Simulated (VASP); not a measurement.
# NaI (Fm-3m) in VASP: further runs

Runs on NaI. Level: PBEsol. Tasks: elastic constants.

Program: VASP 6.6.1. These are calculated values, not measurements. Logs are shortened: lines on timing, memory, paths and dates and some standing lists are left out, and cuts for length are marked.

## 1. The cell of the first run

It takes space group Fm-3m (No. 225, cubic). Conventional cell: a = 6.401 Å, b = 6.401 Å, c = 6.401 Å, α = 90.00°, β = 90.00°, γ = 90.00°. Na (site symmetry m-3m) has 6 I at 3.20 Å within 4.2 Å. Within 4.2 Å of I (site symmetry m-3m) lie 6 Na at 3.20 Å.

## 2. Elastic constants, PBEsol

INCAR reads:

```
ALGO     = Normal         # electronic algorithm
EDIFF    = 1E-8           # SCF threshold, eV
ENCUT    = 600            # plane-wave cutoff, eV
GGA      = PS             # functional
IBRION   = 6              # ionic algorithm
ISIF     = 3              # what is computed and relaxed
ISMEAR   = 0              # smearing method
LASPH    = T              # aspherical terms in the spheres
LCHARG   = F              # write CHGCAR
LREAL    = F              # projectors in reciprocal space
LWAVE    = F              # write WAVECAR
NELM     = 60             # most SCF steps
NFREE    = 2            
NSW      = 1              # ionic steps
POTIM    = 0.015          # step
PREC     = Accurate       # precision mode
SIGMA    = 0.01           # smearing width, eV
```

KPOINTS reads:

```
k-points
0
Gamma
  8 8 8
```

POSCAR reads:

```
NaI
1.0
    0.0000000000      3.2002564326      3.2002564326
    3.2002564326      0.0000000000      3.2002564326
    3.2002564326      3.2002564326      0.0000000000
Na I
1 1
Direct
    0.0000000000      0.0000000000      0.0000000000
    0.5000000000      0.5000000000      0.5000000000
```

Potentials or basis: VASP PAW PBE potentials, release 64 (Na_pv, I).

Run with:

```sh
$ cat potpaw_PBE.64/Na_pv/POTCAR potpaw_PBE.64/I/POTCAR > POTCAR
$ mpirun -np 1 vasp_std > vasp.out
```

OUTCAR:

```text
EDIFF = 1E-8
   ENCUT = 600
   GGA = PS
   IBRION = 6
   ISIF = 3
   ISMEAR = 0
   LASPH = T
   LREAL = F
   NELM = 60
   NFREE = 2
   NSW = 1
   POTIM = 0.015
   PREC = Accurate

 ion  position               nearest neighbor table
   1  0.000  0.000  0.000-
   2  0.500  0.500  0.500-

  LATTYP: Found a face centered cubic cell.
 ALAT       =     6.4005128652

  Lattice vectors:

 A1 = (   0.0000000000,   3.2002564326,   3.2002564326)
 A2 = (   3.2002564326,   0.0000000000,   3.2002564326)
 A3 = (   3.2002564326,   3.2002564326,   0.0000000000)

Analysis of symmetry for initial positions (statically):
=====================================================================
 Subroutine PRICEL returns:
 Original cell was already a primitive cell.

 Routine SETGRP: Setting up the symmetry group for a
 face centered cubic supercell.

 Subroutine GETGRP returns: Found 48 space group operations
 (whereof 48 operations were pure point group operations)
 out of a pool of 48 trial point group operations.

The static configuration has the point symmetry O_h .

Analysis of symmetry for dynamics (positions and initial velocities):
=====================================================================
 Subroutine PRICEL returns:
 Original cell was already a primitive cell.

 Routine SETGRP: Setting up the symmetry group for a
 face centered cubic supercell.

 Subroutine GETGRP returns: Found 48 space group operations
 (whereof 48 operations were pure point group operations)
 out of a pool of 48 trial point group operations.

The dynamic configuration has the point symmetry O_h .

 Subroutine INISYM returns: Found 48 space group operations
 (whereof 48 operations are pure point group operations),
 and found     1 'primitive' translations

----------------------------------------------------------------------------------------

                                     Primitive cell

  volume of cell :      65.5518

  direct lattice vectors                    reciprocal lattice vectors
     0.000000000  3.200256433  3.200256433    -0.156237480  0.156237480  0.156237480
     3.200256433  0.000000000  3.200256433     0.156237480 -0.156237480  0.156237480
     3.200256433  3.200256433  0.000000000     0.156237480  0.156237480 -0.156237480

  length of vectors
     4.525846050  4.525846050  4.525846050     0.270611253  0.270611253  0.270611253

  position of ions in fractional coordinates (direct lattice)
     0.000000000  0.000000000  0.000000000
     0.500000000  0.500000000  0.500000000

  ion indices of the primitive-cell ions
   primitive index   ion index
                 1           1
                 2           2

----------------------------------------------------------------------------------------

 KPOINTS: k-points

Automatic generation of k-mesh.
 Grid dimensions read from file:
 generate k-points for:    8    8    8

 Generating k-lattice:

  Cartesian coordinates                     Fractional coordinates (reciprocal lattice)
    -0.019529685  0.019529685  0.019529685     0.125000000  0.000000000  0.000000000
     0.019529685 -0.019529685  0.019529685     0.000000000  0.125000000  0.000000000
[... 105 lines left out ...]
  free energy    TOTEN  =        -5.66993394 eV

  energy without entropy =       -5.66993394  energy(sigma->0) =       -5.66993394

------------------------ aborting loop because EDIFF is reached ----------------------------------------

  FORCE on cell =-STRESS in cart. coord.  units (eV):
  Direction    XX          YY          ZZ          XY          YZ          ZX
  --------------------------------------------------------------------------------------
  -------------------------------------------------------------------------------------
  Total        0.0214095      0.0214095      0.0214095      0.0000000     -0.0000000      0.0000000
  in kB        0.5232780      0.5232780      0.5232780      0.0000000     -0.0000000      0.0000000
  external PRESSURE =       0.5232780 kB  Pullay stress =       0.0000000 kB
[... 89 lines left out ...]
  FREE ENERGIE OF THE ION-ELECTRON SYSTEM (eV)
  ---------------------------------------------------
  free  energy   TOTEN  =        -5.6678180904 eV

  energy  without entropy=       -5.6678180904  energy(sigma->0) =       -5.66781809

[... ionic steps 4 to 14 ...]

--------------------------------------- Ionic step       15  -------------------------------------------

 number of electron      13.9999999 magnetization

------------------------ aborting loop because EDIFF is reached ----------------------------------------
[... 67 lines left out ...]
--------------------------------------- Ionic step       17  -------------------------------------------

 number of electron      13.9999999 magnetization

 Free energy of the ion-electron system (eV)
  ---------------------------------------------------
  ext. energy  EPLUGINS =         0.00000000
  ---------------------------------------------------
  free energy    TOTEN  =        -5.66981923 eV

  energy without entropy =       -5.66981923  energy(sigma->0) =       -5.66981923

 E-fermi :   0.9998     XC(G=0):  -7.9830

 val. band max:        0.9556035209   @ k =   0.0000   0.0000   0.0000
 cond. band min:       4.5488299941   @ k =   0.0000   0.0000   0.0000
 fundamental gap:      3.5932264733
 Fermi energy:         0.9998401370

 k-point     1 :       0.0000    0.0000    0.0000
  band No.  band energies     occupation
      1     -21.2536      2.00000
      2     -21.2536      2.00000
      3     -21.2536      2.00000
      4     -10.1912      2.00000
      5       0.9555      2.00000
      6       0.9556      2.00000
      7       0.9556      2.00000
      8       4.5488      0.00000
      9       8.7998      0.00000
     10       8.7998      0.00000
     11       8.7999      0.00000
[... 309 lines left out ...]
 k-point    24 :      -0.3750    0.2500    0.1250
  band No.  band energies     occupation
      1     -21.2591      2.00000
      2     -21.2556      2.00000
      3     -21.2546      2.00000
      4      -9.7941      2.00000
      5      -1.0965      2.00000
      6      -0.0375      2.00000
      7       0.4272      2.00000
      8       6.9988      0.00000
      9       7.2511      0.00000
     10       9.2202      0.00000
     11       9.2457      0.00000

 [... further k-points ...]
[... 5 lines left out ...]
  --------------------------------------------------------------------------------------
  -------------------------------------------------------------------------------------
  Total        0.0232674      0.0213151      0.0213151      0.0000000      0.0000000      0.0000000
  in kB        0.5686872      0.5209713      0.5209713      0.0000000      0.0000000      0.0000000
  external PRESSURE =       0.5368766 kB  Pullay stress =       0.0000000 kB
[... 17 lines left out ...]
  FREE ENERGIE OF THE ION-ELECTRON SYSTEM (eV)
  ---------------------------------------------------
  free  energy   TOTEN  =        -5.6698192301 eV

  energy  without entropy=       -5.6698192301  energy(sigma->0) =       -5.66981923

 INTERNAL STRAIN TENSORS FROM STRAINED CELLS
 ============================================

 INTERNAL STRAIN TENSOR FOR ION    1 for displacements in x,y,z  (eV/Angst):
          X           Y           Z          XY          YZ          ZX
  --------------------------------------------------------------------------------
  x    -0.00000     0.00000    -0.00000     0.00000    -0.00000     0.00000
  y    -0.00000     0.00000    -0.00000    -0.00000    -0.00000     0.00000
  z     0.00000    -0.00000     0.00000    -0.00000     0.00000     0.00000

 INTERNAL STRAIN TENSORS FROM DISPLACED ATOMS
 ============================================

 INTERNAL STRAIN TENSOR FOR ION    1 for displacements in x,y,z  (eV/Angst):
          X           Y           Z          XY          YZ          ZX
  --------------------------------------------------------------------------------
  x     0.00000     0.00000     0.00000     0.00000     0.00000     0.00000
  y     0.00000     0.00000     0.00000     0.00000     0.00000     0.00000
  z     0.00000     0.00000     0.00000     0.00000     0.00000     0.00000

 INTERNAL STRAIN TENSOR FOR ION    2 for displacements in x,y,z  (eV/Angst):
          X           Y           Z          XY          YZ          ZX
  --------------------------------------------------------------------------------
  x     0.00000     0.00000     0.00000     0.00000     0.00000     0.00000
  y     0.00000     0.00000     0.00000     0.00000     0.00000     0.00000
  z     0.00000     0.00000     0.00000     0.00000     0.00000     0.00000

 Eigenvectors and eigenvalues of the dynamical matrix
 ----------------------------------------------------

   1 f  =    3.582482 THz    22.509401 2PiTHz  119.498752 cm-1    14.815950 meV
             X         Y         Z           dx          dy          dz
      0.000000  0.000000  0.000000     0.000000    0.920190    0.000000
      3.200256  3.200256  3.200256     0.000000   -0.391472    0.000000
[... 21 lines left out ...]
   6 f/i=    0.000621 THz     0.003903 2PiTHz    0.020718 cm-1     0.002569 meV
             X         Y         Z           dx          dy          dz
      0.000000  0.000000  0.000000     0.000000   -0.391472    0.000000
      3.200256  3.200256  3.200256     0.000000   -0.920190    0.000000

--------------------------------------------------------------------------------------------------------

 ELASTIC MODULI CONTR FROM IONIC RELAXATION (kBar)
 Direction    XX          YY          ZZ          XY          YZ          ZX
 --------------------------------------------------------------------------------
 XX           0.0000      0.0000      0.0000      0.0000      0.0000      0.0000
 YY           0.0000      0.0000      0.0000      0.0000      0.0000      0.0000
 ZZ           0.0000      0.0000      0.0000      0.0000      0.0000      0.0000
 XY           0.0000      0.0000      0.0000      0.0000      0.0000      0.0000
 YZ           0.0000      0.0000      0.0000      0.0000      0.0000      0.0000
 ZX           0.0000      0.0000      0.0000      0.0000      0.0000      0.0000
 --------------------------------------------------------------------------------

 TOTAL ELASTIC MODULI (kBar)
 Direction    XX          YY          ZZ          XY          YZ          ZX
 --------------------------------------------------------------------------------
 XX         365.3976     75.8161     75.8161      0.0000      0.0000     -0.0000
 YY          75.8161    365.3976     75.8161     -0.0000     -0.0000      0.0000
 ZZ          75.8161     75.8161    365.3976      0.0000      0.0000      0.0000
 XY           0.0000     -0.0000      0.0000     67.3608     -0.0000      0.0000
 YZ           0.0000     -0.0000      0.0000     -0.0000     67.3608      0.0000
 ZX          -0.0000      0.0000      0.0000      0.0000      0.0000     67.3608
 --------------------------------------------------------------------------------
```

Wall time 12 min (1 thread of Intel Xeon Platinum 8259CL at 2.50GHz (Skylake/Cascade Lake), shared host); peak memory 0.38 GiB.

What came out:

```
Elastic constants C11, C12, C44                         : 37, 8, 7 GPa
Voigt bulk modulus                                      : 17 GPa
Highest phonon frequency at Γ, LO-TO splitting left out : 119 cm⁻¹
```

Phonon frequencies in cm⁻¹ (negative: imaginary):
```
              q point        frequencies
(0.000, 0.000, 0.000)  0 0 0 119 119 119
```

Elastic tensor in Voigt notation (GPa, in the Cartesian axes of the cell as first typed):
```
37  8  8  0  0  0
 8 37  8  0  0  0
 8  8 37  0  0  0
 0  0  0  7  0  0
 0  0  0  0  7  0
 0  0  0  0  0  7
```

Clamped-ion elastic tensor (GPa):
```
37  8  8  0  0  0
 8 37  8  0  0  0
 8  8 37  0  0  0
 0  0  0  7  0  0
 0  0  0  0  7  0
 0  0  0  0  0  7
```

Caveat: the PAW data sets were made with another functional, which shifts forces and pressure a little; spin-orbit coupling is left out, which moves the levels of the heavy elements.

## 3. Elastic constants, PBEsol

This run uses another cell than the first one, of 27.97 Å³/atom.

INCAR reads:

```
SYSTEM = NaI
  PREC = Accurate
  ENCUT = 600
  EDIFF = 1E-8
  ISMEAR = 0
  SIGMA = 0.01
  LREAL = .FALSE.
  LASPH = .TRUE.
  NELM = 100
  ALGO = Normal
  ISIF = 3
  LWAVE = .FALSE.
  LCHARG = .FALSE.
  GGA = PS
  NBANDS = 14
  IBRION = 6
  NFREE = 2
  POTIM = 0.015
  NSW = 1
```

KPOINTS reads:

```
regular mesh
0
G
  8 8 8
  0 0 0
```

POSCAR reads:

```
NaI
1.0
    0.0000000000      3.0354300329      3.0354300329
    3.0354300329      0.0000000000      3.0354300329
    3.0354300329      3.0354300329      0.0000000000
Na I
1 1
Direct
    0.0000000000      0.0000000000      0.0000000000
    0.5000000000      0.5000000000      0.5000000000
```

Potentials or basis: VASP PAW PBE potentials, release 64 (Na_pv, I).

Run with:

```sh
$ cat potpaw_PBE.64/Na_pv/POTCAR potpaw_PBE.64/I/POTCAR > POTCAR
$ mpirun -np 1 vasp_std > vasp.out
```

Wall time 8.2 min (1 thread of Intel Xeon 6975P-C (Granite Rapids), shared host); peak memory 0.37 GiB.

The run converged. Its results:

* Elastic constants C11, C12, C44: 77, 14, 8 GPa
* Voigt bulk modulus: 35 GPa
* Highest phonon frequency at Γ, LO-TO splitting left out: 172 cm⁻¹

Phonon frequencies in cm⁻¹ (negative: imaginary):
```csv
q point,frequencies
"(0.000, 0.000, 0.000)",0 0 0 172 172 172
```

Elastic tensor in Voigt notation (GPa, in the Cartesian axes of the cell as first typed):
```
77 14 14  0  0  0
14 77 14  0  0  0
14 14 77  0  0  0
 0  0  0  8  0  0
 0  0  0  0  8  0
 0  0  0  0  0  8
```

Clamped-ion elastic tensor (GPa):
```
77 14 14  0  0  0
14 77 14  0  0  0
14 14 77  0  0  0
 0  0  0  8  0  0
 0  0  0  0  8  0
 0  0  0  0  0  8
```

Pressure term: the cell is under a pressure of 4.1 GPa, the mean of the first three numbers on OUTCAR's first "in kB" line. That line isn't among those quoted here. By the convention of its IBRION = 6 tables, VASP leaves the pressure out of the nine constants of the upper-left block (C11, C12, …, C33). The slopes of stress against strain, which give the moduli and decide stability, include it. So 4.1 GPa was added to those nine, and the others, such as C44, are unchanged. That makes C11 77 GPa in place of 73, and the Voigt bulk modulus 35 GPa in place of 31.

Caveat: the cell is under stress, which shifts elastic constants; the PAW data sets were made with another functional, which shifts forces and pressure a little; spin-orbit coupling is left out, which moves the levels of the heavy elements.
